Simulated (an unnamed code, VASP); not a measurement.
Two plane-wave programs on InGaP2

```
Ga P In
1.0
     4.08287    0.00000    0.00000
     0.00000    4.08287    0.00000
     0.00000    0.00000    5.82464
Ga P In
1 2 1
Direct
  0.00000 0.00000 0.00000
  0.00000 0.50000 0.22865
  0.50000 0.00000 0.77135
  0.50000 0.50000 0.50000
```

Alike in both runs: task single point; functional r2SCAN; k mesh 6 × 6 × 4; no spin polarisation.

|  | VASP | unnamed code |
| --- | --- | --- |
| version | VASP 6.6.1 | unnamed code |
| potentials or method | VASP PAW PBE potentials, release 64 (Ga_d, P, In_d) | plane waves, PAW |
| plane-wave cutoff (eV) | 550 | 500 |
| occupations | gaussian, width 0.01 eV | fixed |
| valence electrons in the cell | 36 | 36 |

The unnamed code gave:

```
gap on the k mesh at the Fermi level (eV) : 1.00
pressure (GPa)                            : -3.9
rms of the force components (eV/Å)        : 0.023
```

Q: Estimate VASP's values.

A: gap on the k mesh at the Fermi level (eV): 0.99; pressure (GPa): -4.0; rms of the force components (eV/Å): 0.026.

VASP's potentials were made for PBE, not for r2SCAN.

Cost of the runs:

- unnamed code: 9.3 s of wall time on 2 threads of an Arm Neoverse V1, started by `dft run input.yaml --threads 2 --pin off --max-ram 2764MiB --backend cpu --events-out ev --progress --plain --runs-dir out`.

Each time is that of a single run on a host shared with other jobs, which can slow it. A time includes anything else that the run computed. The unnamed code was a development build.
